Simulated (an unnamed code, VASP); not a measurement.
**One calculation of Cu, two programs**

```
CELL_PARAMETERS angstrom
-1.37385 1.37385 1.34108
1.37385 -1.37385 1.34108
1.37385 1.37385 -1.34108
ATOMIC_POSITIONS crystal
Cu 0.00000 0.00000 0.00000
```

Alike in both runs: task single point; functional LDA; k mesh 22 × 22 × 22; occupations gaussian, width 0.15 eV; no spin polarisation.

|  | VASP | unnamed code |
| --- | --- | --- |
| version | VASP 6.6.1 | unnamed code |
| potentials or method | VASP PAW LDA potentials, release 64 (Cu) | scalar-relativistic, plane waves, PAW |
| plane-wave cutoff (eV) | 520 | 520 |
| valence electrons in the cell | 11 | 19 |

The unnamed code gave:

| Quantity | Value |
| --- | --- |
| gap on the k mesh at the Fermi level (eV) | none |
| pressure (GPa) | 17.0 |
| traceless stress, the component that is largest in VASP (GPa) | -0.15 |

Estimate VASP's values.

gap on the k mesh at the Fermi level (eV): none; pressure (GPa): 18.0; traceless stress, the component that is largest in VASP (GPa): -0.16.

The unnamed code warns that its potentials were made for another functional, while VASP's fit it. LDA's correlation is that of Perdew and Zunger in VASP and of Perdew and Wang (1992) in the unnamed code. A gap of «none» marks a metal or a gap that the smearing closes. VASP's potentials hold 11 valence electrons a cell and the unnamed code's 19, so a difference there can come from the potentials and not from the codes.

Cost of the runs:

- unnamed code: 2.9 s of wall time on 1 thread of an AMD EPYC 9R45 (Zen 5), started by `dft run input.yaml --threads 1 --pin off --max-ram 2048MiB --backend cpu --events-out ev --progress --plain --runs-dir out`.

Each run was timed once on a shared host, so it is rough. A run may also have computed things that aren't shown. The unnamed code was a development build. These times show the scale of the cost.
